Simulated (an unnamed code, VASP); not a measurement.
One calculation of CdS, two programs

POSCAR

```
CdS
1.0
    0.0000000000      2.7267765442      2.6419737937
    2.7267765442      0.0000000000      2.6419737937
    2.7267765442      2.7267765442      0.0000000000
Cd S
1 1
Direct
    0.0000000000      0.0000000000      0.0000000000
    0.5000000000      0.5000000000      0.5000000000
```

Contents of INCAR.step1:

```
SYSTEM = CdS
  ALGO = Normal
  EDIFF = 1E-5
  ENCUT = 700
  GGA = PE
  GGA_COMPAT = .FALSE.
  ISMEAR = -1
  LASPH = .TRUE.
  LCHARG = .FALSE.
  LREAL = .FALSE.
  LWAVE = .TRUE.
  NBANDS = 20
  NELM = 120
  PREC = Accurate
  SIGMA = 0.02
```

INCAR.step2

```
SYSTEM = CdS
  ALGO = Normal
  EDIFF = 1E-6
  ENCUT = 700
  GGA_COMPAT = .FALSE.
  ISIF = 2
  ISMEAR = -1
  ISTART = 1
  LASPH = .TRUE.
  LCHARG = .TRUE.
  LELF = .TRUE.
  LMIXTAU = .TRUE.
  LREAL = .FALSE.
  LVHAR = .TRUE.
  LWAVE = .FALSE.
  METAGGA = R2SCAN
  NBANDS = 20
  NELM = 120
  PREC = Accurate
  SIGMA = 0.02
```

The input KPOINTS:

```
k-points
0
G
  8 8 8
  0 0 0
```

Input for the unnamed code:

```yaml
crystal:
  lattice:
    - [0.0, 2.7267765442, 2.6419737937]
    - [2.7267765442, 0.0, 2.6419737937]
    - [2.7267765442, 2.7267765442, 0.0]
  atoms:
    - { symbol: Cd, position: [0.0, 0.0, 0.0] }
    - { symbol: S, position: [0.5, 0.5, 0.5] }
kpoints:
  mp_grid: { grid: [8, 8, 8] }
  band_path:
    path:
      - [0.0, 0.0, 0.0]
      - [0.5, 0.0, 0.5]
      - [0.625, 0.25, 0.625]
      - [0.375, 0.375, 0.75]
      - [0.5, 0.5, 0.5]
      - [0.5, 0.25, 0.75]
      - [0.0, 0.0, 0.5]
      - [0.5, 0.5, 0.0]
    npoints: 1
hamiltonian:
  xc: r2scan
scf:
  occupations: { method: fermi_dirac, width: 0.02 }
  n_extra_bands: 4
output:
  forces: true
  stress: true
  eigenvalues: true
```

Change from the starting cell: uniaxial_z strain -3.1%.

Alike in both runs: task single point; functional r2SCAN; k mesh 8 × 8 × 8; occupations fermi-dirac, width 0.02 eV; no spin polarisation.

|  | VASP | unnamed code |
| --- | --- | --- |
| version | VASP 6.6.1 | unnamed code |
| potentials or method | VASP PAW PBE potentials, release 64 (Cd_sv_GW, S) | plane waves, PAW |
| plane-wave cutoff (eV) | 700 | 500 |
| valence electrons in the cell | 26 | 26 |

|  | VASP | unnamed code | unnamed code less VASP |
| --- | --- | --- | --- |
| pressure (GPa) | 2.9 | 3.0 | +0.10 |
| traceless stress, the component that is largest in VASP (GPa) | 2.16 | 2.19 | +0.029 |

VASP's potentials were made for PBE, not for r2SCAN.

How long it took:

|  | unnamed code | VASP |
| --- | --- | --- |
| wall time | 3.4 s | not given |
| run on | 4 threads | 1 core |
| processor | Arm Neoverse N1 | Intel Xeon Platinum 8488C (Sapphire Rapids) |
| launch command | `dft run input.yaml --threads 4 --pin off --max-ram 3686MiB --backend cpu --events-out ev --progress --plain --runs-dir out` | `mpirun -np 1 vasp_std > vasp.out` |

Each time is that of a single run on a host shared with other jobs, which can slow it. A time includes anything else that the run computed. The unnamed code was a development build. These times show the scale of the cost.
